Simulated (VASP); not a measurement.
# Ta2NbN3 (Cmmm) in VASP: single point with PBE

Aim: the single point of Ta2NbN3 with PBE.

Program: VASP 6.6.1. These are calculated values, not measurements. Logs are shortened: lines on timing, memory, paths and dates and some standing lists are left out, and cuts for length are marked.

## Step 1: The cell of the first run

Symmetry: Cmmm, No. 65, orthorhombic system. The conventional cell has a = 5.865 Å, b = 5.874 Å, c = 4.958 Å, α = 90.00°, β = 90.00°, γ = 90.00°. Ta (site symmetry mmm) has 6 N at 2.08 to 2.48 Å within 2.7 Å. Within 2.7 Å of Ta (site symmetry mmm) lie 4 N at 2.08 Å and 2 Nb at 2.48 Å. Within 3.3 Å of Nb (site symmetry mmm) lie 2 Ta at 2.48 Å and 12 N at 2.93 to 3.23 Å. N (site symmetry mmm) has 2 Ta at 2.48 Å and 4 Nb at 2.93 to 2.94 Å and 8 N at 3.23 Å within 3.3 Å. Within 2.7 Å of N (site symmetry 2/m) lie 4 Ta at 2.08 Å.

The cell was generated, and may not be a known phase.

## Step 2: Single point, PBE

Contents of INCAR:

```
  ALGO = Normal
  EDIFF = 1E-6
  ENCUT = 600
  GGA = PE
  GGA_COMPAT = F
  ISIF = 2
  ISMEAR = 0
  LASPH = T
  LCHARG = T
  LELF = T
  LREAL = F
  LVHAR = T
  LWAVE = F
  NBANDS = 34
  NELM = 120
  PREC = Accurate
  SIGMA = 0.15
```

Contents of KPOINTS:

```
k-points
0
Gamma
  3 3 3
```

Contents of POSCAR:

```
Ta2NbN3
1.0
    2.9323335531     -2.9367798328      0.0000000000
    2.9323335531      2.9367798328      0.0000000000
    0.0000000000      0.0000000000      4.9579890265
Ta Nb N
2 1 3
Direct
    0.5000000000      0.5000000000      0.5000000000
    0.0000000000      0.0000000000      0.5000000000
    0.0000000000      0.0000000000      0.0000000000
    0.5000000000      0.5000000000      0.0000000000
    0.0000000000      0.5000000000      0.5000000000
    0.5000000000      0.0000000000      0.5000000000
```

Potentials or basis: VASP PAW PBE potentials, release 64 (Ta_pv, Nb_sv, N).

Started as:

```bash
$ cat potpaw_PBE.64/Ta_pv/POTCAR potpaw_PBE.64/Nb_sv/POTCAR potpaw_PBE.64/N/POTCAR > POTCAR
$ mpirun -np 1 vasp_std > vasp.out
```

OUTCAR:

```text
EDIFF = 1E-6
   ENCUT = 600
   GGA = PE
   ISIF = 2
   ISMEAR = 0
   LASPH = T
   LREAL = F
   NELM = 120
   PREC = Accurate

 ion  position               nearest neighbor table
   1  0.500  0.500  0.500-   5 2.08   6 2.08   6 2.08   5 2.08   4 2.48   4 2.48   2 2.93   2 2.93
                             2 2.94   2 2.94
   2  0.000  0.000  0.500-   5 2.08   6 2.08   5 2.08   6 2.08   3 2.48   3 2.48   1 2.93   1 2.93
                             1 2.94   1 2.94
   3  0.000  0.000  0.000-   2 2.48   2 2.48
   4  0.500  0.500  0.000-   1 2.48   1 2.48
   5  0.000  0.500  0.500-   1 2.08   2 2.08   2 2.08   1 2.08
   6  0.500  0.000  0.500-   1 2.08   2 2.08   1 2.08   2 2.08

  LATTYP: Found a base centered orthorhombic cell.
 ALAT       =     5.8646671062
 B/A-ratio  =     1.0015162940
 C/A-ratio  =     0.8453999071

  Lattice vectors:

 A1 = (   2.9323335531,  -2.9367798328,   0.0000000000)
 A2 = (   2.9323335531,   2.9367798328,   0.0000000000)
 A3 = (   0.0000000000,   0.0000000000,   4.9579890265)

Analysis of symmetry for initial positions (statically):
=====================================================================
 Subroutine PRICEL returns:
 Original cell was already a primitive cell.

 Routine SETGRP: Setting up the symmetry group for a
 base centered orthorhombic supercell.

 Subroutine GETGRP returns: Found  8 space group operations
 (whereof  8 operations were pure point group operations)
 out of a pool of  8 trial point group operations.

The static configuration has the point symmetry D_2h.

Analysis of symmetry for dynamics (positions and initial velocities):
=====================================================================
 Subroutine PRICEL returns:
 Original cell was already a primitive cell.

 Routine SETGRP: Setting up the symmetry group for a
 base centered orthorhombic supercell.

 Subroutine GETGRP returns: Found  8 space group operations
 (whereof  8 operations were pure point group operations)
 out of a pool of  8 trial point group operations.

The dynamic configuration has the point symmetry D_2h.

 Subroutine INISYM returns: Found  8 space group operations
 (whereof  8 operations are pure point group operations),
 and found     1 'primitive' translations

----------------------------------------------------------------------------------------

                                     Primitive cell

  volume of cell :      85.3926

[... 82 lines left out ...]
   NSW    =      0    number of steps for IOM
   IBRION =     -1    ionic relax: 0-MD 1-quasi-New 2-CG
   NFREE  =      0    steps in history (QN), initial steepest desc. (CG)
   ISIF   =      2    stress and relaxation
   ISYM   =      2    0-nonsym 1-usesym 2-fastsym
   POTIM  = 0.5000    time-step for ionic-motion
   TEBEG  =    0.0;   TEEND  =   0.0 temperature during run
   PSTRESS=    0.0 pullay stress
   NELECT =      50.0000    total number of electrons
   NUPDOWN=      -1.0000    fix difference up-down
   EMIN   =  10.00;   EMAX   =-10.00  energy-range for DOS
   EFERMI =   0.00;   METHOD = LEGACY
   ISMEAR =     0;   SIGMA  =   0.15  broadening in eV -4-tet -1-fermi 0-gaus
   EFERMI_NEDOS =   21; number of points for ismear=-14 and -15
   IALGO  =     38    algorithm
   IMIX   =      4    mixing-type and parameters
     AMIX     =   0.40;   BMIX     =  1.00
     AMIX_MAG =   1.60;   BMIX_MAG =  1.00
  volume/ion in A,a.u.               =      14.23        96.04
  Fermi-wavevector in a.u.,A,eV,Ry     =   1.369593  2.588155 25.521588  1.875784
  Thomas-Fermi vector in A             =   2.495454
   LORBIT       =      0    0 simple, 1 ext, 2 COOP (PROOUT), +10 PAW based schemes
   GGA     = PE    functional components
   LHFCALC =     F    Hartree Fock is set to
   AEXX    =    0.0000 exact exchange contribution
   IVDW    =     0    specifies the selected vdW correction
   LEPSILON=     F    determine dielectric tensor
   LRPA    =     F    only Hartree local field effects (RPA)
 non-spin polarized calculation
 Gauss-broadening in eV      SIGMA  =   0.15
  energy-cutoff  :      600.00
  volume of cell :       85.39
 maximum number of plane-waves:      2860
 NGX is ok and might be reduce to    36

 number of electron      50.0000004 magnetization

 Free energy of the ion-electron system (eV)
  ---------------------------------------------------
  ext. energy  EPLUGINS =         0.00000000
  ---------------------------------------------------
  free energy    TOTEN  =       -56.90549058 eV

  energy without entropy =      -56.78839446  energy(sigma->0) =      -56.84694252

 E-fermi :   6.4839     XC(G=0): -11.5586

 val. band max:        6.4830801450   @ k =   0.3333   0.3333   0.3333
 cond. band min:       6.5542032690   @ k =   0.0000   0.0000   0.3333
 fundamental gap:      0.0711231240
 Fermi energy:         6.4839326224

 k-point     1 :       0.0000    0.0000    0.0000
  band No.  band energies     occupation
      1     -48.9429      2.00000
      2     -29.7475      2.00000
      3     -29.7450      2.00000
      4     -29.4835      2.00000
      5     -28.3065      2.00000
      6     -28.1581      2.00000
[... 285 lines left out ...]
     33       9.5839      0.00000
     34      10.5294      0.00000

------------------------ aborting loop because EDIFF is reached ----------------------------------------

  FORCE on cell =-STRESS in cart. coord.  units (eV):
  Direction    XX          YY          ZZ          XY          YZ          ZX
  --------------------------------------------------------------------------------------
  -------------------------------------------------------------------------------------
  Total        0.2573190      0.1292192      0.0664772      0.0000000      0.0000000      0.0000000
  in kB        4.8279427      2.4244726      1.2472767      0.0000000      0.0000000      0.0000000
  external PRESSURE =       2.8332307 kB  Pullay stress =       0.0000000 kB

 VOLUME and BASIS-vectors are now :
 -----------------------------------------------------------------------------
  energy-cutoff  :      600.00
  volume of cell :       85.39
      direct lattice vectors                 reciprocal lattice vectors
     2.932333553 -2.936779833  0.000000000     0.170512662 -0.170254506  0.000000000
     2.932333553  2.936779833  0.000000000     0.170512662  0.170254506  0.000000000
     0.000000000  0.000000000  4.957989026     0.000000000  0.000000000  0.201694678

 POSITION                                       TOTAL-FORCE (eV/Angst)
 -----------------------------------------------------------------------------------
      2.93233      0.00000      2.47899        -0.000000      0.000000      0.000000
      0.00000      0.00000      2.47899         0.000000      0.000000      0.000000
      0.00000      0.00000      0.00000         0.000000      0.000000      0.000000
      2.93233      0.00000      0.00000         0.000000     -0.000000      0.000000
      1.46617      1.46839      2.47899         0.000000      0.000000      0.000000
      1.46617     -1.46839      2.47899         0.000000      0.000000      0.000000
 -----------------------------------------------------------------------------------
    total drift:                                0.000000      0.000000      0.000000

  FREE ENERGIE OF THE ION-ELECTRON SYSTEM (eV)
  ---------------------------------------------------
  free  energy   TOTEN  =       -56.9054905796 eV

  energy  without entropy=      -56.7883944556  energy(sigma->0) =      -56.84694252
```

stdout:

```text
POSCAR found type information on POSCAR TaNbN
 POSCAR found :  3 types and       6 ions
 scaLAPACK will be used
 LDA part: xc-table for (Slater+PW92), standard interpolation
 POSCAR, INCAR and KPOINTS ok, starting setup
 FFT: planning ... GRIDC
 FFT: planning ... GRID_SOFT
 FFT: planning ... GRID
 WAVECAR not read
 entering main loop
```

It took 40 s on 1 thread of Intel Xeon 8481C, shared host; peak memory 0.22 GiB.

What came out:

| Property | Result |
| --- | --- |
| Free energy | -56.9055 eV |
| Pressure | 0.3 GPa |
| Band gap on the k mesh | zero (bands 25 and 26 overlap by 1.04 eV) |

Stress tensor (GPa, compression positive):
```
0.48 0.00 0.00
0.00 0.24 0.00
0.00 0.00 0.12
```

Caveat: the k points lie up to 0.50 Å⁻¹ apart, too coarse for converged energies and pressures of a metal; spin-orbit coupling is left out, which moves the levels of the heavy elements.

The gap in the log of VASP goes by the Fermi energy; the results here count the filled bands.